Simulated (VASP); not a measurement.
Set up this calculation in VASP 6.6.1, as the native input.

* Task: single point
* Functional: PBEsol
* Potentials or basis: VASP PAW PBE potentials, release 64 (In_d, Se, O)
* Cutoff: 520 eV
* k mesh: 1 × 1 × 1
* Occupations: fermi-dirac, width 0.01 eV
* Spin: no spin polarisation
* Dipole correction: no
* Further INCAR settings: ALGO = Normal; EDIFF = 1e-06; NBANDS = 135

The structure of In12Se12O (a cell with a defect) lies in POSCAR:

```
In12Se12O
1.0
   -3.9736966600      6.8826445000      0.0000000000
  -11.9210899700      0.0000000000      0.0000000000
   -1.9868483300      1.1471074200      8.1298164600
In Se O
12 12 1
Direct
    0.4407121105      0.3134993253      0.3415444880
    0.5253354609      0.3095941023      0.0008149015
    0.3989420120      0.6491079628      0.3359763426
    0.5173746205      0.6421599106      0.0011702601
    0.4319856618      0.9926422209      0.3464682153
    0.5296369276      0.9774115085      0.0068636236
    0.9504670054      0.2973485650      0.3506092682
    1.0390026825      0.2991365150      0.0050935959
    0.9392807356      0.6201839626      0.3518202427
    1.0294670404      0.6318672157      0.0082811218
    0.9354724183      0.9734600221      0.3380685177
    1.0351993582      0.9706405913     -0.0056944705
    0.2345204293      0.0949847621      0.8345035873
    0.0806149663      0.0581150805      0.5116407019
    0.2213710148      0.4329873245      0.8363602098
    0.0948753888      0.3861692688      0.5189552582
    0.2144152971      0.7631588740      0.8354795011
    0.0481068717      0.7389269863      0.5093860385
    0.7224762534      0.1046712317      0.8392333374
    0.5833675999      0.0816853881      0.5052702014
    0.7273119817      0.4336855791      0.8501881972
    0.5859373973      0.4123657649      0.4970556248
    0.7165507340      0.7688571682      0.8567550122
    0.5872924820      0.6844123411      0.5284750303
    0.5690735747      0.8412687896      0.5263080687
```

One way to write it, as run:

INCAR

```
SYSTEM = In12Se12O
ALGO = Normal
EDIFF = 1E-6
ENCUT = 520
GGA = PS
GGA_COMPAT = .FALSE.
ISIF = 2
ISMEAR = -1
LASPH = .TRUE.
LCHARG = .FALSE.
LREAL = .FALSE.
LWAVE = .FALSE.
NBANDS = 135
NELM = 120
PREC = Accurate
SIGMA = 0.01
```

KPOINTS

```
k-points
0
G
  1 1 1
  0 0 0
```

Potentials or basis: VASP PAW PBE potentials, release 64 (In_d, Se, O).

The run is started by

```bash
$ cat potpaw_PBE.64/In_d/POTCAR potpaw_PBE.64/Se/POTCAR potpaw_PBE.64/O/POTCAR > POTCAR
$ mpirun -np 1 vasp_gam > vasp.out
```

It gave:

| Quantity | Value |
| --- | --- |
| Pressure | 2.1 GPa |
| Largest force | 0.301 eV/Å |

Caveat: the k points lie up to 0.83 Å⁻¹ apart, too coarse for converged energies, forces and pressures; the PAW data sets were made with another functional, which shifts forces and pressure a little.

It took 3.8 min on 1 thread of Intel(R) Xeon(R) Processor (Emerald Rapids), on a shared host, peak memory 0.72 GiB.
